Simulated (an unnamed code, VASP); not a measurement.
**AlCu3 in VASP and in the unnamed code**

POSCAR

```
AlCu3
1.0
    0.0000000000      2.8906715113      2.8906715113
    2.8906715113      0.0000000000      2.8906715113
    2.8906715113      2.8906715113      0.0000000000
Al Cu
1 3
Direct
   -0.0302697832      0.0302697832      0.0302697832
    0.4982299546      0.5017700454      0.5017700454
    0.2573112755      0.2426887245      0.2426887245
    0.7573112755      0.7426887245      0.7426887245
```

File INCAR.step1:

```
SYSTEM = AlCu3
ALGO = Normal ; EDIFF = 1E-4
ENCUT = 520 ; GGA = PE
ISMEAR = 0 ; LASPH = .True.
LCHARG = .False. ; LREAL = .False.
LWAVE = .True. ; NBANDS = 26
NELM = 60 ; PREC = Accurate
SIGMA = 0.15
```

The input INCAR.step2:

```
SYSTEM = AlCu3
ALGO = Normal ; EDIFF = 1E-6
ENCUT = 520 ; ISIF = 2
ISMEAR = 0 ; ISTART = 1
LASPH = .True. ; LCHARG = .False.
LMIXTAU = .True. ; LREAL = .False.
LWAVE = .False. ; METAGGA = R2SCAN
NBANDS = 26 ; NELM = 60
PREC = Accurate ; SIGMA = 0.15
```

Contents of KPOINTS:

```
k-points
0
Gamma
  14 14 14
  0 0 0
```

Input for the unnamed code:

```yaml
crystal:
  lattice:
    - [0.0, 2.8906715113, 2.8906715113]
    - [2.8906715113, 0.0, 2.8906715113]
    - [2.8906715113, 2.8906715113, 0.0]
  atoms:
    - { symbol: Al, position: [-0.0302697832, 0.0302697832, 0.0302697832] }
    - { symbol: Cu, position: [0.4982299546, 0.5017700454, 0.5017700454] }
    - { symbol: Cu, position: [0.2573112755, 0.2426887245, 0.2426887245] }
    - { symbol: Cu, position: [0.7573112755, 0.7426887245, 0.7426887245] }
basis:
  ecutwfc: 500
kpoints:
  mp_grid: { grid: [14, 14, 14] }
hamiltonian:
  xc: r2scan
scf:
  occupations: { method: gaussian, width: 0.15 }
output:
  forces: true
  stress: true
  eigenvalues: true
```

Change from the starting cell: mode 10 (300.4 1/cm) frozen in, largest displacement +0.175 Å.

Alike in both runs: task single point; functional r2SCAN; k mesh 14 × 14 × 14; occupations gaussian, width 0.15 eV; no spin polarisation.

```csv
,VASP,unnamed code
version,VASP 6.6.1,unnamed code
potentials or method,"VASP PAW PBE potentials, release 64 (Al, Cu)","scalar-relativistic, plane waves, PAW"
plane-wave cutoff (eV),520,500
valence electrons in the cell,36,60
```

|  | VASP | unnamed code | unnamed code less VASP |
| --- | --- | --- | --- |
| gap on the k mesh at the Fermi level (eV) | none | none | - |
| pressure (GPa) | 1.9 | 1.8 | -0.15 |
| traceless stress, the component that is largest in VASP (GPa) | -0.88 | -0.88 | -0.002 |
| rms of the force components (eV/Å) | 0.582 | 0.581 | -0.0007 |

VASP's potentials were made for PBE, not for r2SCAN. Atom by atom the forces differ by 0.002 eV/Å (rms over components). A gap of «none» marks a metal or a gap that the smearing closes. The functional is the same, so the differences come from potentials, cutoffs and numerics. VASP's potentials hold 36 valence electrons a cell and the unnamed code's 60, so a difference there can come from the potentials and not from the codes.

Run times:

|  | VASP | unnamed code |
| --- | --- | --- |
| wall time | not given | 75 s |
| run on | 1 core | 2 threads |
| processor | Intel Xeon 6975P-C (Granite Rapids) | Intel Xeon at 2.5 GHz (Skylake/Cascade Lake) |
| launch command | `mpirun -np 1 vasp_std > vasp.out` | `dft run input.yaml --threads 2 --pin off --max-ram 5120MiB --backend cpu --events-out ev --progress --plain --runs-dir out` |

Each run was timed once on a host shared with other jobs, which can slow it. A run may also have computed things that aren't shown. The unnamed code was a development build.
